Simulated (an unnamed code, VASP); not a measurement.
## TiAl: VASP beside the unnamed code

INCAR

```
SYSTEM = TiAl
  ALGO = Fast
  EDIFF = 1E-7
  EDIFFG = -0.01
  ENCUT = 600
  GGA = PE
  IBRION = 2
  ISIF = 3
  ISMEAR = 0
  LASPH = .TRUE.
  LCHARG = .FALSE.
  LREAL = .FALSE.
  LWAVE = .FALSE.
  NELM = 60
  NSW = 100
  PREC = Accurate
  SIGMA = 0.1
```

KPOINTS

```
k-points
0
G
  20 20 14
  0 0 0
```

POSCAR

```
TiAl
1.0
    2.8203647004      0.0000000000      0.0000000000
    0.0000000000      2.8203647004      0.0000000000
    0.0000000000      0.0000000000      4.0829607144
Ti Al
1 1
Direct
    0.5000000000      0.5000000000      0.5000000000
    0.0000000000      0.0000000000      0.0000000000
```

Input for the unnamed code:

```yaml
crystal:
  lattice:
    - [2.8203647004, 0.0, 0.0]
    - [0.0, 2.8203647004, 0.0]
    - [0.0, 0.0, 4.0829607144]
  atoms:
    - { symbol: Ti, position: [0.5, 0.5, 0.5] }
    - { symbol: Al, position: [0.0, 0.0, 0.0] }
basis:
  ecutwfc: 420
kpoints:
  mp_grid: { grid: [20, 20, 14] }
hamiltonian:
  xc: pbe
scf:
  occupations: { method: gaussian, width: 0.1 }
output:
  forces: true
  stress: true
  eigenvalues: true
relax:
  adjacent_minimum: "off"
  f_tol: 0.01
  max_steps: 80
  cell: { stress_tol: 0.05 }
```

Alike in both runs: task relaxation of cell and atoms; functional PBE; k mesh 20 × 20 × 14; occupations gaussian, width 0.1 eV; no spin polarisation.

|  | VASP | unnamed code |
| --- | --- | --- |
| version | VASP 6.6.1 | unnamed code |
| potentials or method | VASP PAW PBE potentials, release 64 (Ti_sv, Al) | scalar-relativistic, plane waves, PAW |
| plane-wave cutoff (eV) | 600 | 420 |
| valence electrons in the cell | 15 | 15 |

|  | VASP | unnamed code | unnamed code less VASP |
| --- | --- | --- | --- |
| gap on the k mesh at the Fermi level, each at its own relaxed structure (eV) | none | none | - |
| relaxed volume (Å³/atom) | 16.22 | 16.23 | +0.009 |
| relaxed length of the cell vector where the two differ most in proportion (Å) | 4.078 | 4.075 | -0.0030 |

A gap of «none» marks a metal or a gap that the smearing closes.

Run times:

- unnamed code: 25 s of wall time on 1 thread of an Intel Xeon Platinum 8488C (Sapphire Rapids), started by `dft run input.yaml --threads 1 --pin off --max-ram 2560MiB --backend cpu --events-out ev --progress --plain --runs-dir out`.

Each run was timed once on a shared host, so it is rough. The unnamed code's time covers its whole relaxation, of 3 steps. The unnamed code was a development build. These times show the scale of the cost.
